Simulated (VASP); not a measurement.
# Si2HC2 in VASP: relaxation of the atoms with r2SCAN

Aim: the relaxation of the atoms of Si2HC2 with r2SCAN.

Everything below comes from runs of VASP 6.6.1. Logs are shortened: lines on timing, memory, paths and dates and some standing lists are left out, and cuts for length are marked.

## (1) The cell of the first run

The cell holds a slab with vacuum, 10 atoms: a = 3.080 Å, b = 3.080 Å, c = 25.790 Å, α = 90.00°, β = 90.00°, γ = 120.00°.

## (2) Relaxation of the atoms, r2SCAN

POSCAR

```
Si2HC2
1.0
    3.0800000000      0.0000000000      0.0000000000
   -1.5400000000      2.6673582437      0.0000000000
    0.0000000000      0.0000000000     25.7900000000
C Si H
4 4 2
Selective dynamics
Direct
    0.0000000000      0.0000000000      0.3334625824  F F F
    0.3333333333      0.6666666667      0.4312383595  T T T
    0.6666666667      0.3333333333      0.5297479596  T T T
    0.3333333333      0.6666666667      0.6278419765  T T T
    0.3333333333      0.6666666667      0.3578906553  F F F
    0.6666666667      0.3333333333      0.4560771832  T T T
    0.3333333333      0.6666666667      0.5543548351  T T T
    0.0000000000      0.0000000000      0.6520310425  T T T
    0.0000000000      0.0000000000      0.7102090429  T T T
    0.0000000000      0.0000000000      0.2908103916  F F F
```

INCAR.step1

```
PREC = Accurate
ENCUT = 520
ISMEAR = 0
SIGMA = 0.02
LREAL = F
LASPH = T
NELM = 100
LDIPOL = T
IDIPOL = 3
DIPOL = 0.5 0.5 0.494
GGA = PE
ALGO = Normal
EDIFF = 1E-4
LWAVE = T
LCHARG = F
```

INCAR.step2

```
PREC = Accurate
ENCUT = 520
EDIFF = 1E-6
ISMEAR = 0
SIGMA = 0.02
LREAL = F
LASPH = T
NELM = 100
ALGO = Normal
ISIF = 2
LWAVE = F
LCHARG = F
LDIPOL = T
IDIPOL = 3
DIPOL = 0.5 0.5 0.494
METAGGA = R2SCAN
LMIXTAU = T
IBRION = 2
NSW = 45
EDIFFG = -0.005
ISTART = 1
```

KPOINTS

```
Automatic mesh
0
Gamma
  9 9 1
```

Potentials or basis: VASP PAW PBE potentials, release 64 (C, Si, H).

Launch:

```console
$ cat potpaw_PBE.64/C/POTCAR potpaw_PBE.64/Si/POTCAR potpaw_PBE.64/H/POTCAR > POTCAR
$ cp INCAR.step1 INCAR
$ mpirun -np 1 vasp_std > vasp.out
$ cp INCAR.step2 INCAR
$ mpirun -np 1 vasp_std > vasp.out
```

OUTCAR:

```text
PREC = Accurate
   ENCUT = 520
   EDIFF = 1E-6
   ISMEAR = 0
   LREAL = F
   LASPH = T
   NELM = 100
   ISIF = 2
   METAGGA = R2SCAN
   IBRION = 2
   NSW = 45
   EDIFFG = -0.005
   ISTART = 1

 ion  position               nearest neighbor table
   1  0.000  0.000  0.333-  10 1.10   5 1.89   5 1.89   5 1.89
   2  0.333  0.667  0.431-   6 1.89   6 1.89   6 1.89   5 1.89
   3  0.667  0.333  0.530-   7 1.89   7 1.89   7 1.89   6 1.90
   4  0.333  0.667  0.628-   8 1.88   8 1.88   8 1.88   7 1.90
   5  0.333  0.667  0.358-   1 1.89   1 1.89   1 1.89   2 1.89   6 3.09   6 3.09   6 3.09
   6  0.667  0.333  0.456-   2 1.89   2 1.89   2 1.89   3 1.90   5 3.09   5 3.09   5 3.09   7 3.10
                             7 3.10   7 3.10
   7  0.333  0.667  0.554-   3 1.89   3 1.89   3 1.89   4 1.90   8 3.08   8 3.08   8 3.08   6 3.10
                             6 3.10   6 3.10
   8  0.000  0.000  0.652-   9 1.50   4 1.88   4 1.88   4 1.88   7 3.08   7 3.08   7 3.08
   9  0.000  0.000  0.710-   8 1.50
  10  0.000  0.000  0.291-   1 1.10

  LATTYP: Found a hexagonal cell.
 ALAT       =     3.0800000000
 C/A-ratio  =     8.3733766234

  Lattice vectors:

 A1 = (   3.0800000000,   0.0000000000,   0.0000000000)
 A2 = (  -1.5400000000,   2.6673582437,   0.0000000000)
 A3 = (   0.0000000000,   0.0000000000,  25.7900000000)

Analysis of symmetry for initial positions (statically):
=====================================================================
 Subroutine PRICEL returns:
 Original cell was already a primitive cell.

 Routine SETGRP: Setting up the symmetry group for a
 hexagonal supercell.

 Subroutine GETGRP returns: Found  6 space group operations
 (whereof  6 operations were pure point group operations)
 out of a pool of 24 trial point group operations.

The static configuration has the point symmetry C_3v.

Analysis of symmetry for dynamics (positions and initial velocities):
=====================================================================
 Subroutine PRICEL returns:
 Original cell was already a primitive cell.

 Routine SETGRP: Setting up the symmetry group for a
 hexagonal supercell.

 Subroutine GETGRP returns: Found  6 space group operations
 (whereof  6 operations were pure point group operations)
 out of a pool of 24 trial point group operations.

The dynamic configuration has the point symmetry C_3v.

Analysis of constrained symmetry for selective dynamics:
=====================================================================
 Subroutine PRICEL returns:
 Original cell was already a primitive cell.

 Routine SETGRP: Setting up the symmetry group for a
 hexagonal supercell.

 Subroutine GETGRP returns: Found  6 space group operations
 (whereof  6 operations were pure point group operations)
 out of a pool of 24 trial point group operations.

The constrained configuration has the point symmetry C_3v.

 Subroutine INISYM returns: Found  6 space group operations
 (whereof  6 operations are pure point group operations),
 and found     1 'primitive' translations

----------------------------------------------------------------------------------------

                                     Primitive cell

  volume of cell :     211.8768

  direct lattice vectors                    reciprocal lattice vectors
     3.080000000  0.000000000  0.000000000     0.324675325  0.187451386  0.000000000
    -1.540000000  2.667358244  0.000000000     0.000000000  0.374902772  0.000000000
     0.000000000  0.000000000 25.790000000     0.000000000  0.000000000  0.038774719

  length of vectors
     3.080000000  3.080000000 25.790000000     0.374902772  0.374902772  0.038774719

  position of ions in fractional coordinates (direct lattice)
     0.000000000  0.000000000  0.333462582
     0.333333333  0.666666667  0.431238360
     0.666666667  0.333333333  0.529747960
     0.333333333  0.666666667  0.627841977
     0.333333333  0.666666667  0.357890655
     0.666666667  0.333333333  0.456077183
     0.333333333  0.666666667  0.554354835
     0.000000000  0.000000000  0.652031042
     0.000000000  0.000000000  0.710209043
     0.000000000  0.000000000  0.290810392

  ion indices of the primitive-cell ions
   primitive index   ion index
                 1           1
                 2           2
                 3           3
                 4           4
                 5           5
                 6           6
                 7           7
                 8           8
                 9           9
                10          10

----------------------------------------------------------------------------------------

 KPOINTS: Automatic mesh

Automatic generation of k-mesh.
 Grid dimensions read from file:
 generate k-points for:    9    9    1

 Generating k-lattice:

  Cartesian coordinates                     Fractional coordinates (reciprocal lattice)
     0.036075036  0.020827932  0.000000000     0.111111111  0.000000000  0.000000000
     0.000000000  0.041655864  0.000000000     0.000000000  0.111111111  0.000000000
     0.000000000  0.000000000  0.038774719     0.000000000  0.000000000  1.000000000

  Length of vectors
     0.041655864  0.041655864  0.038774719

  Shift w.r.t. Gamma in fractional coordinates (k-lattice)
     0.000000000  0.000000000  0.000000000

 Subroutine IBZKPT returns following result:
 ===========================================

 Found     12 irreducible k-points:

 Following reciprocal coordinates:
            Coordinates               Weight
  0.000000  0.000000  0.000000      1.000000
  0.111111  0.000000  0.000000      6.000000
  0.222222 -0.000000  0.000000      6.000000
  0.333333  0.000000  0.000000      6.000000
  0.444444 -0.000000  0.000000      6.000000
  0.111111  0.111111  0.000000      6.000000
  0.222222  0.111111  0.000000     12.000000
  0.333333  0.111111  0.000000     12.000000
  0.444444  0.111111  0.000000      6.000000
  0.222222  0.222222  0.000000      6.000000
  0.333333  0.222222  0.000000     12.000000
  0.333333  0.333333  0.000000      2.000000
   k-points           NKPTS =     12   k-points in BZ     NKDIM =     12   number of bands    NBANDS=     23
   number of dos      NEDOS =    301   number of ions     NIONS =     10
   total plane-waves  NPLWV = 110592
   dimension x,y,z NGX =    24 NGY =   24 NGZ =  192
   dimension x,y,z NGXF=    48 NGYF=   48 NGZF=  384
   ions per type =               4   4   2
   NGX,Y,Z   is equivalent  to a cutoff of  12.95, 12.95, 12.38 a.u.
   NGXF,Y,Z  is equivalent  to a cutoff of  25.91, 25.91, 24.75 a.u.
 SYSTEM =  unknown system
   PREC   = accura    normal or accurate (medium, high low for compatibility)
   ISTART =      1    job   : 0-new  1-cont  2-samecut
   ICHARG =      0    charge: 1-file 2-atom 10-const
   ISPIN  =      1    spin polarized calculation?
   LNONCOLLINEAR =      F non collinear calculations
   LSORBIT =      F    spin-orbit coupling
   LASPH  =      T    aspherical Exc in radial PAW
   ENCUT  =  520.0 eV  38.22 Ry    6.18 a.u.   5.73  5.73 47.95*2*pi/ulx,y,z
   NELM   =    100;   NELMIN=  2; NELMDL=  0     # of ELM steps
   EDIFF  = 0.1E-05   stopping-criterion for ELM
   LREAL  =      F    real-space projection
   EDIFFG = -.5E-02   stopping-criterion for IOM
   NSW    =     45    number of steps for IOM
   IBRION =      2    ionic relax: 0-MD 1-quasi-New 2-CG
   NFREE  =      1    steps in history (QN), initial steepest desc. (CG)
   ISIF   =      2    stress and relaxation
   ISYM   =      2    0-nonsym 1-usesym 2-fastsym
   POTIM  = 0.5000    time-step for ionic-motion
   TEBEG  =    0.0;   TEEND  =   0.0 temperature during run
   PSTRESS=    0.0 pullay stress
   NELECT =      34.0000    total number of electrons
   NUPDOWN=      -1.0000    fix difference up-down
   EMIN   =  10.00;   EMAX   =-10.00  energy-range for DOS
   EFERMI =   0.00;   METHOD = LEGACY
   ISMEAR =     0;   SIGMA  =   0.02  broadening in eV -4-tet -1-fermi 0-gaus
   EFERMI_NEDOS =   21; number of points for ismear=-14 and -15
   IALGO  =     38    algorithm
   IMIX   =      4    mixing-type and parameters
     AMIX     =   0.40;   BMIX     =  1.00
     AMIX_MAG =   1.60;   BMIX_MAG =  1.00
  volume/ion in A,a.u.               =      21.19       142.98
  Fermi-wavevector in a.u.,A,eV,Ry     =   0.889624  1.681146 10.768079  0.791432
  Thomas-Fermi vector in A             =   2.011209
   LORBIT       =      0    0 simple, 1 ext, 2 COOP (PROOUT), +10 PAW based schemes
   METAGGA = R2SCAN    functional components
   LHFCALC =     F    Hartree Fock is set to
   AEXX    =    0.0000 exact exchange contribution
   IVDW    =     0    specifies the selected vdW correction
   LEPSILON=     F    determine dielectric tensor
   LRPA    =     F    only Hartree local field effects (RPA)
 conjugate gradient relaxation of ions
 non-spin polarized calculation
 Gauss-broadening in eV      SIGMA  =   0.02
  energy-cutoff  :      520.00
  volume of cell :      211.88
 maximum number of plane-waves:      5734
 NGX is ok and might be reduce to    24
   NGX = 11   NGY = 11   NGZ = 95

--------------------------------------- Ionic step        1  -------------------------------------------

 number of electron      34.0000001 magnetization

 Free energy of the ion-electron system (eV)
  ---------------------------------------------------
  ext. energy  EPLUGINS =         0.00000000
  ---------------------------------------------------
  free energy    TOTEN  =       -84.22353747 eV

  energy without entropy =      -84.22353747  energy(sigma->0) =      -84.22353747

------------------------ aborting loop because EDIFF is reached ----------------------------------------

  FORCE on cell =-STRESS in cart. coord.  units (eV):
  Direction    XX          YY          ZZ          XY          YZ          ZX
  --------------------------------------------------------------------------------------
  -------------------------------------------------------------------------------------
  Total       -0.0499634     -0.0499634     -2.3758609     -0.0000000      0.0000000      0.0000000
  in kB       -0.3778153     -0.3778153    -17.9658671     -0.0000000      0.0000000      0.0000000
  external PRESSURE =      -6.2404993 kB  Pullay stress =       0.0000000 kB
[... 113 lines left out ...]
  FREE ENERGIE OF THE ION-ELECTRON SYSTEM (eV)
  ---------------------------------------------------
  free  energy   TOTEN  =       -84.2245449874 eV

  energy  without entropy=      -84.2245449874  energy(sigma->0) =      -84.22454499

[... ionic steps 4 to 12 ...]

--------------------------------------- Ionic step       13  -------------------------------------------

 number of electron      34.0000001 magnetization

------------------------ aborting loop because EDIFF is reached ----------------------------------------
[... 83 lines left out ...]
--------------------------------------- Ionic step       15  -------------------------------------------

 number of electron      34.0000001 magnetization

 dipolmoment           0.000000      0.000000      0.080004 electrons x Angstroem

 Free energy of the ion-electron system (eV)
  ---------------------------------------------------
  ext. energy  EPLUGINS =         0.00000000
  ---------------------------------------------------
  free energy    TOTEN  =       -84.22955923 eV

  energy without entropy =      -84.22955923  energy(sigma->0) =      -84.22955923

 E-fermi :   0.2557     XC(G=0):  -5.4488

 val. band max:        0.1191138828   @ k =   0.0000   0.0000   0.0000
 cond. band min:       3.0688194323   @ k =   0.4444  -0.0000   0.0000
 fundamental gap:      2.9497055494
 Fermi energy:         0.2557278386

 k-point     1 :       0.0000    0.0000    0.0000
  band No.  band energies     occupation
      1     -15.9087      2.00000
      2     -15.1996      2.00000
      3     -14.1958      2.00000
      4     -13.1072      2.00000
      5      -8.4299      2.00000
      6      -7.0692      2.00000
[... 301 lines left out ...]
     22       6.7930      0.00000
     23       7.8582      0.00000

------------------------ aborting loop because EDIFF is reached ----------------------------------------

 vacuum level on the upper side and lower side of the slab       (xc-potential included)         0.867        -0.856

  FORCE on cell =-STRESS in cart. coord.  units (eV):
  Direction    XX          YY          ZZ          XY          YZ          ZX
  --------------------------------------------------------------------------------------
  -------------------------------------------------------------------------------------
  Total        0.0871840      0.0871840     -0.6299659     -0.0000000      0.0000000     -0.0000000
  in kB        0.6592708      0.6592708     -4.7636980     -0.0000000      0.0000000     -0.0000000
  external PRESSURE =      -1.1483855 kB  Pullay stress =       0.0000000 kB
[... 25 lines left out ...]
  FREE ENERGIE OF THE ION-ELECTRON SYSTEM (eV)
  ---------------------------------------------------
  free  energy   TOTEN  =       -84.2295592337 eV

  energy  without entropy=      -84.2295592337  energy(sigma->0) =      -84.22955923

 reached required accuracy - stopping structural energy minimisation

 vacuum level on the upper side and lower side of the slab         6.161         4.404
```

Wall time 26 min (1 thread of Intel Xeon 6975P-C (Granite Rapids), shared host); peak memory 0.39 GiB.

What came out:

```
Free energy               : -84.2296 eV
Energy gained by relaxing : 0.6 meV/atom
Ionic steps               : 15
Band gap on the k mesh    : 2.95 eV (least direct gap 4.07 eV)
```

Step by step:
| step | energy change (eV) | largest force on free atoms (eV/Å) | pressure (GPa) |
| --- | --- | --- | --- |
| 1 | 0.0000 | 0.2074 | -0.62 |
| 2 | -0.0010 | 0.1940 | -0.56 |
| 3 | -0.0010 | 0.1791 | -0.56 |
| 4 | -0.0019 | 0.0886 | -0.51 |
| 5 | -0.0021 | 0.1505 | -0.47 |
| 6 | -0.0028 | 0.0912 | -0.43 |
| 7 | -0.0032 | 0.1813 | -0.37 |
| 8 | -0.0037 | 0.1128 | -0.34 |
| 9 | -0.0041 | 0.1528 | -0.28 |
| 10 | -0.0047 | 0.0859 | -0.25 |
| 11 | -0.0052 | 0.1492 | -0.19 |
| 12 | -0.0057 | 0.0752 | -0.16 |
| 13 | -0.0058 | 0.1029 | -0.13 |
| 14 | -0.0060 | 0.0050 | -0.12 |
| 15 | -0.0060 | 0.0013 | -0.11 |

Final structure:
```yaml
crystal:
  lattice:
    - [3.08000, 0.00000, 0.00000]
    - [-1.54000, 2.66736, 0.00000]
    - [0.00000, 0.00000, 25.79000]
  atoms:
    - { symbol: C, position: [0.00000, 0.00000, 0.33346] }
    - { symbol: C, position: [0.33333, 0.66667, 0.43086] }
    - { symbol: C, position: [0.66667, 0.33333, 0.52874] }
    - { symbol: C, position: [0.33333, 0.66667, 0.62620] }
    - { symbol: Si, position: [0.33333, 0.66667, 0.35789] }
    - { symbol: Si, position: [0.66667, 0.33333, 0.45541] }
    - { symbol: Si, position: [0.33333, 0.66667, 0.55307] }
    - { symbol: Si, position: [0.00000, 0.00000, 0.65011] }
    - { symbol: H, position: [0.00000, 0.00000, 0.70782] }
    - { symbol: H, position: [0.00000, 0.00000, 0.29081] }
```

Caveat: the PAW data sets were made with another functional, which shifts forces and pressure a little.
